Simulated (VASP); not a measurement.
Input of a VASP 6.6.1 run:

File INCAR:

```
SYSTEM = LiNbO3
PREC     = Accurate       ! precision mode
ENCUT    = 750            ! plane-wave cutoff, eV
EDIFF    = 1E-6           ! SCF threshold, eV
ISMEAR   = 0              ! smearing method
SIGMA    = 0.01           ! smearing width, eV
LREAL    = .False.        ! projectors in reciprocal space
LASPH    = .True.         ! aspherical terms in the spheres
NELM     = 120            ! most SCF steps
ALGO     = Normal         ! electronic algorithm
ISIF     = 2              ! what is computed and relaxed
LWAVE    = .False.        ! write WAVECAR
LCHARG   = .False.        ! write CHGCAR
GGA      = PS             ! functional
NBANDS   = 45             ! bands
GGA_COMPAT= .False.
```

File KPOINTS:

```
Automatic mesh
0
Gamma
  6 6 6
  0 0 0
```

POSCAR

```
LiNbO3
1.0
    2.5670908801      1.4821106090      4.6088339257
   -2.5670908801      1.4821106090      4.6088339257
    0.0000000000     -2.9642212230      4.6088339241
Li Nb O
2 2 6
Direct
    0.7106792526      0.7106792526      0.7106792526
    0.2106792526      0.2106792526      0.2106792526
    0.9736243937      0.9736243937      0.9736243937
    0.4736243937      0.4736243937      0.4736243937
    0.2772064799      0.6373608892      0.9293139846
    0.6373608892      0.9293139846      0.2772064799
    0.9293139846      0.2772064799      0.6373608892
    0.4293139846      0.1373608892      0.7772064799
    0.7772064799      0.4293139846      0.1373608892
    0.1373608892      0.7772064799      0.4293139846
```

Potentials or basis: VASP PAW PBE potentials, release 64 (Li_sv, Nb_sv, O).

Launch:

```sh
$ cat potpaw_PBE.64/Li_sv/POTCAR potpaw_PBE.64/Nb_sv/POTCAR potpaw_PBE.64/O/POTCAR > POTCAR
$ mpirun -np 1 vasp_std > vasp.out
```

**Question.** Estimate the largest force.

**Answer.** 8.321 eV/Å.

**Question.** What does it give for the pressure?

**Answer.** 34.1 GPa.

**Question.** What does it give for the band gap on the k mesh?

**Answer.** 4.13 eV.

Stress tensor (GPa, compression positive):
```
50.01  0.00  0.00
 0.00 50.01  0.00
 0.00  0.00  2.25
```

Caveat: the cell differs from its parent crystal (atoms moved along the polar distortion); the stress differs along the axes, from 2 to 50 GPa; the PAW data sets were made with another functional, which shifts forces and pressure a little. A k mesh can miss the band edges.

The PBEsol single point behind this (10 atoms in its input) took 7.8 min (wall time) on one MPI rank of virtual AMD Turin. The host was shared, so the time is rough.
